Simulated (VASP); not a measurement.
A run of VASP 6.6.1 is set up as follows.

Contents of INCAR:

```
SYSTEM = GaAs
PREC = Accurate
ENCUT = 520
EDIFF = 1E-6
ISMEAR = 0
SIGMA = 0.15
LREAL = .FALSE.
LASPH = .TRUE.
NELM = 100
ALGO = Normal
ISIF = 2
LWAVE = .FALSE.
LCHARG = .FALSE.
GGA = PE
NBANDS = 16
```

KPOINTS

```
regular mesh
0
G
  22 12 22
  0 0 0
```

Contents of POSCAR:

```
GaAs
1.0
    2.6990449059      0.0000000000      0.0000000000
    0.0000000000      5.4493498115      0.0000000000
    0.0000000000      0.0000000000      2.5385491763
Ga As
1 1
Direct
    0.0000000000      0.5000000000      0.8247705927
    0.0000000000      0.0000000000      0.8252294073
```

Potentials or basis: VASP PAW PBE potentials, release 64 (Ga_d, As).

The run is started by

```bash
$ cat potpaw_PBE.64/Ga_d/POTCAR potpaw_PBE.64/As/POTCAR > POTCAR
$ mpirun -np 1 vasp_std > vasp.out
```

Question: Predict the pressure.

Answer: 7.0 GPa.

Question: Estimate the band gap on the k mesh.

Answer: Zero (band 9 reaches 10.75 eV, above the bottom of band 10 at 3.53 eV).

Stress tensor (GPa, compression positive):
```
 3.70  0.00  0.00
 0.00  2.59  0.00
 0.00  0.00 14.83
```

Caveat: the cell differs from its parent crystal (strain -0.0750 x Voigt [0, 0, 1, 0, 0, 0]).

Run time: the PBE single point behind this (2 atoms in its input) took 6.3 min of wall time on one MPI rank of AMD EPYC 9R45 (Zen 5). The host was shared with other jobs.
